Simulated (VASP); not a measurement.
# GaSb (Immm) in VASP: notebook

Runs on GaSb. Level: PBE. Tasks: single point.

Program: VASP 6.6.1. These are calculated values, not measurements. Logs are shortened: lines on timing, memory, paths and dates and some standing lists are left out, and cuts for length are marked.

## Step 1: The cell of the first run

It takes space group Immm (No. 71, orthorhombic). The conventional cell has a = 3.099 Å, b = 4.593 Å, c = 6.631 Å, α = 90.00°, β = 90.00°, γ = 90.00°. Ga (site symmetry mmm) has 6 Sb at 2.77 to 3.32 Å and 2 Ga at 3.10 Å within 3.7 Å. Sb (site symmetry mmm) has 6 Ga at 2.77 to 3.32 Å and 2 Sb at 3.10 Å within 3.7 Å.

## Step 2: Single point, PBE

INCAR reads:

```
SYSTEM = GaSb
PREC     = Accurate       ! precision mode
ENCUT    = 520            ! plane-wave cutoff, eV
EDIFF    = 1E-7           ! SCF threshold, eV
ISMEAR   = 0              ! smearing method
SIGMA    = 0.15           ! smearing width, eV
LREAL    = .FALSE.        ! projectors in reciprocal space
LASPH    = .TRUE.         ! aspherical terms in the spheres
NELM     = 60             ! most SCF steps
ALGO     = Normal         ! electronic algorithm
ISIF     = 2              ! what is computed and relaxed
LWAVE    = .FALSE.        ! write WAVECAR
LCHARG   = .FALSE.        ! write CHGCAR
GGA      = PE             ! functional
NBANDS   = 16             ! bands
```

KPOINTS reads:

```
regular mesh
0
G
  16 16 16
  0 0 0
```

POSCAR reads:

```
GaSb
1.0
   -1.5496054241      2.2963702668      3.3153909758
    1.5496054241     -2.2963702668      3.3153909758
    1.5496054241      2.2963702668     -3.3153909758
Ga Sb
1 1
Direct
    0.0000000000      0.0000000000      0.0000000000
    0.5000000000      0.5000000000      0.0000000000
```

Potentials or basis: VASP PAW PBE potentials, release 64 (Ga_d, Sb).

The run is started by

```bash
$ cat potpaw_PBE.64/Ga_d/POTCAR potpaw_PBE.64/Sb/POTCAR > POTCAR
$ mpirun -np 1 vasp_std > vasp.out
```

OUTCAR:

```text
SYSTEM = GaSb
   PREC = Accurate
   ENCUT = 520
   EDIFF = 1E-7
   ISMEAR = 0
   LREAL = .FALSE.
   LASPH = .TRUE.
   NELM = 60
   ISIF = 2
   GGA = PE

 ion  position               nearest neighbor table
   1  0.000  0.000  0.000-   2 2.77   2 2.77   2 2.77   2 2.77   2 3.32   2 3.32
   2  0.500  0.500  0.000-   1 2.77   1 2.77   1 2.77   1 2.77   1 3.32   1 3.32

  LATTYP: Found a body centered orthorhombic cell.
 ALAT       =     3.0992108482
 B/A-ratio  =     1.4819064460
 C/A-ratio  =     2.1395065636

  Lattice vectors:

 A1 = (  -1.5496054241,   2.2963702668,   3.3153909758)
 A2 = (   1.5496054241,  -2.2963702668,   3.3153909758)
 A3 = (   1.5496054241,   2.2963702668,  -3.3153909758)

Analysis of symmetry for initial positions (statically):
=====================================================================
 Subroutine PRICEL returns:
 Original cell was already a primitive cell.

 Routine SETGRP: Setting up the symmetry group for a
 body centered orthorhombic supercell.

 Subroutine GETGRP returns: Found  8 space group operations
 (whereof  8 operations were pure point group operations)
 out of a pool of  8 trial point group operations.

The static configuration has the point symmetry D_2h.

Analysis of symmetry for dynamics (positions and initial velocities):
=====================================================================
 Subroutine PRICEL returns:
 Original cell was already a primitive cell.

 Routine SETGRP: Setting up the symmetry group for a
 body centered orthorhombic supercell.

 Subroutine GETGRP returns: Found  8 space group operations
 (whereof  8 operations were pure point group operations)
 out of a pool of  8 trial point group operations.

The dynamic configuration has the point symmetry D_2h.

 Subroutine INISYM returns: Found  8 space group operations
 (whereof  8 operations are pure point group operations),
 and found     1 'primitive' translations

----------------------------------------------------------------------------------------

                                     Primitive cell

  volume of cell :      47.1908

  direct lattice vectors                    reciprocal lattice vectors
    -1.549605424  2.296370267  3.315390976     0.000000000  0.217734922  0.150811776
     1.549605424 -2.296370267  3.315390976     0.322662784  0.000000000  0.150811776
     1.549605424  2.296370267 -3.315390976     0.322662784  0.217734922  0.000000000

  length of vectors
     4.320464176  4.320464176  4.320464176     0.264863527  0.356167747  0.389255402

  position of ions in fractional coordinates (direct lattice)
     0.000000000  0.000000000  0.000000000
     0.500000000  0.500000000  0.000000000

  ion indices of the primitive-cell ions
   primitive index   ion index
                 1           1
                 2           2

----------------------------------------------------------------------------------------

 KPOINTS: regular mesh

Automatic generation of k-mesh.
 Grid dimensions read from file:
 generate k-points for:   16   16   16

 Generating k-lattice:

  Cartesian coordinates                     Fractional coordinates (reciprocal lattice)
     0.000000000  0.013608433  0.009425736     0.062500000  0.000000000  0.000000000
     0.020166424  0.000000000  0.009425736     0.000000000  0.062500000  0.000000000
     0.020166424  0.013608433  0.000000000     0.000000000  0.000000000  0.062500000

  Length of vectors
     0.016553970  0.022260484  0.024328463

  Shift w.r.t. Gamma in fractional coordinates (k-lattice)
     0.000000000  0.000000000  0.000000000

 Subroutine IBZKPT returns following result:
 ===========================================

 Found    621 irreducible k-points:

 Following reciprocal coordinates:
            Coordinates               Weight
  0.000000  0.000000  0.000000      1.000000
  0.062500 -0.000000  0.000000      4.000000
  0.125000 -0.000000  0.000000      4.000000
  0.187500  0.000000  0.000000      4.000000
  0.250000 -0.000000  0.000000      4.000000
  0.312500 -0.000000  0.000000      4.000000
[... 16 lines left out ...]
 -0.187500  0.062500  0.000000      8.000000
 -0.125000  0.062500  0.000000      8.000000
 [... further k-points ...]
   k-points           NKPTS =    621   k-points in BZ     NKDIM =    621   number of bands    NBANDS=     16
   number of dos      NEDOS =    301   number of ions     NIONS =      2
   total plane-waves  NPLWV =  32768
   dimension x,y,z NGX =    32 NGY =   32 NGZ =   32
   dimension x,y,z NGXF=    64 NGYF=   64 NGZF=   64
   ions per type =               1   1
   NGX,Y,Z   is equivalent  to a cutoff of  12.31, 12.31, 12.31 a.u.
   NGXF,Y,Z  is equivalent  to a cutoff of  24.63, 24.63, 24.63 a.u.
 SYSTEM =  GaSb
   PREC   = accura    normal or accurate (medium, high low for compatibility)
   ISTART =      0    job   : 0-new  1-cont  2-samecut
   ICHARG =      2    charge: 1-file 2-atom 10-const
   ISPIN  =      1    spin polarized calculation?
   LNONCOLLINEAR =      F non collinear calculations
   LSORBIT =      F    spin-orbit coupling
   LASPH  =      T    aspherical Exc in radial PAW
   ENCUT  =  520.0 eV  38.22 Ry    6.18 a.u.   8.03  8.03  8.03*2*pi/ulx,y,z
   NELM   =     60;   NELMIN=  2; NELMDL= -5     # of ELM steps
   EDIFF  = 0.1E-06   stopping-criterion for ELM
   LREAL  =      F    real-space projection
   EDIFFG = 0.1E-05   stopping-criterion for IOM
   NSW    =      0    number of steps for IOM
   IBRION =     -1    ionic relax: 0-MD 1-quasi-New 2-CG
   NFREE  =      0    steps in history (QN), initial steepest desc. (CG)
   ISIF   =      2    stress and relaxation
   ISYM   =      2    0-nonsym 1-usesym 2-fastsym
   POTIM  = 0.5000    time-step for ionic-motion
   TEBEG  =    0.0;   TEEND  =   0.0 temperature during run
   PSTRESS=    0.0 pullay stress
   NELECT =      18.0000    total number of electrons
   NUPDOWN=      -1.0000    fix difference up-down
   EMIN   =  10.00;   EMAX   =-10.00  energy-range for DOS
   EFERMI =   0.00;   METHOD = LEGACY
   ISMEAR =     0;   SIGMA  =   0.15  broadening in eV -4-tet -1-fermi 0-gaus
   EFERMI_NEDOS =   21; number of points for ismear=-14 and -15
   IALGO  =     38    algorithm
   IMIX   =      4    mixing-type and parameters
     AMIX     =   0.40;   BMIX     =  1.00
     AMIX_MAG =   1.60;   BMIX_MAG =  1.00
  volume/ion in A,a.u.               =      23.60       159.23
  Fermi-wavevector in a.u.,A,eV,Ry     =   1.187262  2.243599 19.178636  1.409590
  Thomas-Fermi vector in A             =   2.323417
   LORBIT       =      0    0 simple, 1 ext, 2 COOP (PROOUT), +10 PAW based schemes
   GGA     = PE    functional components
   LHFCALC =     F    Hartree Fock is set to
   AEXX    =    0.0000 exact exchange contribution
   IVDW    =     0    specifies the selected vdW correction
   LEPSILON=     F    determine dielectric tensor
   LRPA    =     F    only Hartree local field effects (RPA)
 non-spin polarized calculation
 Gauss-broadening in eV      SIGMA  =   0.15
  energy-cutoff  :      520.00
  volume of cell :       47.19
 maximum number of plane-waves:      1295
   NGX = 17   NGY = 17   NGZ = 17

 number of electron      18.0000000 magnetization

 Free energy of the ion-electron system (eV)
  ---------------------------------------------------
  ext. energy  EPLUGINS =         0.00000000
  ---------------------------------------------------
  free energy    TOTEN  =        -6.46642448 eV

  energy without entropy =       -6.45530395  energy(sigma->0) =       -6.46086422

 E-fermi :   6.8491     XC(G=0): -10.2748

 val. band max:        6.8481681714   @ k =   0.0625   0.0625   0.0000
 cond. band min:       6.8576432147   @ k =   0.4375  -0.4375   0.1250
 fundamental gap:      0.0094750434
 Fermi energy:         6.8491292715

 k-point     1 :       0.0000    0.0000    0.0000
  band No.  band energies     occupation
      1      -8.2902      2.00000
      2      -8.2587      2.00000
      3      -8.1985      2.00000
      4      -8.1946      2.00000
      5      -8.1495      2.00000
      6      -5.5563      2.00000
[... 8 lines left out ...]
     15      16.3952      0.00000
     16      17.3142      0.00000

 k-point     2 :       0.0625   -0.0000    0.0000
  band No.  band energies     occupation
      1      -8.2898      2.00000
      2      -8.2577      2.00000
      3      -8.1984      2.00000
      4      -8.1950      2.00000
      5      -8.1494      2.00000
      6      -5.5224      2.00000
[... 8 lines left out ...]
     15      16.2040      0.00000
     16      17.1974      0.00000

 k-point     3 :       0.1250   -0.0000    0.0000
  band No.  band energies     occupation
      1      -8.2891      2.00000
      2      -8.2547      2.00000
      3      -8.1981      2.00000
      4      -8.1962      2.00000
      5      -8.1492      2.00000
      6      -5.4214      2.00000
[... 8 lines left out ...]
     15      15.7555      0.00000
     16      16.8887      0.00000

 k-point     4 :       0.1875    0.0000    0.0000
  band No.  band energies     occupation
      1      -8.2885      2.00000
      2      -8.2500      2.00000
      3      -8.1981      2.00000
      4      -8.1976      2.00000
      5      -8.1488      2.00000
      6      -5.2551      2.00000
[... 8 lines left out ...]
     15      15.4594      0.00000
     16      16.4742      0.00000
[... 324 lines left out ...]
 k-point    22 :      -0.2500    0.0625    0.0000
  band No.  band energies     occupation
      1      -8.2819      2.00000
      2      -8.2407      2.00000
      3      -8.2054      2.00000
      4      -8.1972      2.00000
      5      -8.1511      2.00000
      6      -5.0320      2.00000
[... 8 lines left out ...]
     15      16.2597      0.00000
     16      16.5534      0.00000

 k-point    23 :      -0.1875    0.0625    0.0000
  band No.  band energies     occupation
      1      -8.2824      2.00000
      2      -8.2462      2.00000
      3      -8.2030      2.00000
      4      -8.1977      2.00000
      5      -8.1515      2.00000
      6      -5.2431      2.00000
[... 8 lines left out ...]
     15      16.2742      0.00000
     16      16.9576      0.00000

 k-point    24 :      -0.1250    0.0625    0.0000
  band No.  band energies     occupation
      1      -8.2833      2.00000
      2      -8.2510      2.00000
      3      -8.2009      2.00000
      4      -8.1980      2.00000
      5      -8.1519      2.00000
      6      -5.3911      2.00000
[... 8 lines left out ...]
     15      16.3120      0.00000
     16      16.7012      0.00000

 [... further k-points ...]

------------------------ aborting loop because EDIFF is reached ----------------------------------------

  FORCE on cell =-STRESS in cart. coord.  units (eV):
  Direction    XX          YY          ZZ          XY          YZ          ZX
  --------------------------------------------------------------------------------------
  -------------------------------------------------------------------------------------
  Total        4.0145064      4.5261890     -2.1429199      0.0000000      0.0000000      0.0000000
  in kB      136.2965782    153.6687221    -72.7543125      0.0000000      0.0000000      0.0000000
  external PRESSURE =      72.4036626 kB  Pullay stress =       0.0000000 kB

 VOLUME and BASIS-vectors are now :
 -----------------------------------------------------------------------------
  energy-cutoff  :      520.00
  volume of cell :       47.19
      direct lattice vectors                 reciprocal lattice vectors
    -1.549605424  2.296370267  3.315390976     0.000000000  0.217734922  0.150811776
     1.549605424 -2.296370267  3.315390976     0.322662784  0.000000000  0.150811776
     1.549605424  2.296370267 -3.315390976     0.322662784  0.217734922  0.000000000

 POSITION                                       TOTAL-FORCE (eV/Angst)
 -----------------------------------------------------------------------------------
      0.00000      0.00000      0.00000        -0.000000      0.000000     -0.000000
      0.00000      0.00000      3.31539         0.000000     -0.000000      0.000000
 -----------------------------------------------------------------------------------
    total drift:                                0.000000      0.000000     -0.000000

  FREE ENERGIE OF THE ION-ELECTRON SYSTEM (eV)
  ---------------------------------------------------
  free  energy   TOTEN  =        -6.4664244838 eV

  energy  without entropy=       -6.4553039468  energy(sigma->0) =       -6.46086422
```

It took 2.6 min on 1 thread of AMD EPYC 9R45 (Zen 5), shared host; peak memory 0.55 GiB.

Results:

```
Free energy            : -6.4664 eV
Pressure               : 7.2 GPa
Band gap on the k mesh : zero (bands 9 and 10 overlap by 5.72 eV)
```

Caveat: the cell differs from its parent crystal (strain +e along x and -e along y +0.0400, strain +e along z and -e/2 along x and y +0.1500); the stress differs along the axes, from -7 to 15 GPa; spin-orbit coupling is left out, which moves the levels of the heavy elements.

## Step 3: Single point, PBE

INCAR reads:

```
SYSTEM = GaSb
  PREC = Accurate
  ENCUT = 520
  EDIFF = 1E-7
  ISMEAR = 0
  SIGMA = 0.15
  LREAL = .False.
  LASPH = .True.
  NELM = 100
  ALGO = Normal
  ISIF = 2
  LWAVE = .False.
  LCHARG = .False.
  GGA = PE
  NBANDS = 16
```

KPOINTS reads:

```
Automatic mesh
0
Gamma
  16 16 16
  0 0 0
```

POSCAR reads:

```
GaSb
1.0
   -1.6245966917      2.6941483028      2.7388012409
    1.6245966917     -2.6941483028      2.7388012409
    1.6245966917      2.6941483028     -2.7388012409
Ga Sb
1 1
Direct
    0.0000000000      0.0000000000      0.0000000000
    0.5000000000      0.5000000000      0.0000000000
```

Potentials or basis: VASP PAW PBE potentials, release 64 (Ga_d, Sb).

The run is started by

```bash
$ cat potpaw_PBE.64/Ga_d/POTCAR potpaw_PBE.64/Sb/POTCAR > POTCAR
$ mpirun -np 1 vasp_std > vasp.out
```

It took 15 min on 1 thread of Intel Xeon 8259CL, shared host; peak memory 0.55 GiB.

The run converged. Its results:

```yaml
Free_energy: -6.9177 eV
Pressure: 0.9 GPa
Band_gap_on_the_k_mesh: zero (bands 9 and 10 overlap by 4.96 eV)
```

Stress tensor (GPa, compression positive):
```
-2.30  0.00  0.00
 0.00 -2.45  0.00
 0.00  0.00  7.44
```

Levels at points of the mesh, in eV from the Fermi level:
```csv
k point,band 5,band 6,band 7,band 8,band 9,band 10,band 11,band 12,band 13,band 14
"(0.00, 0.00, 0.00)",-14.90,-11.99,-2.63,-2.03,-1.52,3.53,4.53,6.58,6.97,7.99
"(0.50, 0.00, 0.00)",-14.89,-10.44,-8.07,0.21,2.08,2.41,2.60,3.78,5.91,7.97
"(0.00, 0.50, 0.00)",-14.89,-8.44,-6.30,-2.15,-0.57,-0.50,0.88,3.48,4.16,9.56
"(0.50, 0.50, 0.00)",-14.89,-8.56,-5.07,-2.87,-2.30,-1.60,3.32,3.38,6.68,6.89
"(0.50, 0.50, 0.50)",-14.89,-9.17,-5.84,-5.15,-4.83,2.07,5.98,9.57,10.03,11.35
```

Caveat: the cell differs from its parent crystal (strain +e along x and -e along y -0.0133, strain +e along z and -e/2 along x and y -0.0500); the stress differs along the axes, from -2 to 7 GPa; spin-orbit coupling is left out, which moves the levels of the heavy elements.
